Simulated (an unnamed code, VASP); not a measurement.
## Two plane-wave programs on AlIn3As4

```xyz
8
Lattice="6.0642 0.0000 0.0000 0.0000 6.0642 0.0000 0.0000 0.0000 6.0642" Properties=species:S:1:pos:R:3 pbc="T T T"
Al    3.0321    3.0321    3.0321
In    0.0000    0.0000    3.0321
In    0.0000    3.0321    0.0000
In    3.0321    0.0000    0.0000
As    1.5830    1.5830    1.5830
As    1.5830    4.4812    4.4812
As    4.4812    1.5830    4.4812
As    4.4812    4.4812    1.5830
```

Alike in both runs: task relaxation of cell and atoms; functional PBE; k mesh 6 × 6 × 6; occupations gaussian, width 0.1 eV; no spin polarisation.

|  | VASP | unnamed code |
| --- | --- | --- |
| version | VASP 6.6.1 | unnamed code |
| potentials or method | VASP PAW PBE potentials, release 64 (Al, In_d, As) | scalar-relativistic, plane waves, PAW |
| plane-wave cutoff (eV) | 600 | 420 |
| valence electrons in the cell | 62 | 102 |

VASP gave:

| Item | Value |
| --- | --- |
| relaxed volume (Å³/atom) | 27.97 |
| relaxed length of the cell vector where the two differ most in proportion (Å) | 6.071 |

Q: Estimate the unnamed code's values.

A: Relaxed volume (Å³/atom): 27.88; relaxed length of the cell vector where the two differ most in proportion (Å): 6.064.

VASP's potentials hold 62 valence electrons a cell and the unnamed code's 102, so a difference there can come from the potentials and not from the codes.

Cost of the runs:

|  | VASP | unnamed code |
| --- | --- | --- |
| wall time | not given | 19 s |
| run on | 1 core | 4 threads |
| processor | AMD EPYC 9R45 (Zen 5) | Arm Neoverse V1 |
| launch command | `mpirun -np 1 vasp_std > vasp.out` | `dft run input.yaml --threads 4 --pin off --max-ram 8192MiB --backend cpu --events-out ev --progress --plain --runs-dir out` |

Each run was timed once on a shared host, so it is rough. The unnamed code's time covers its whole relaxation, of 2 steps. The unnamed code was a development build.
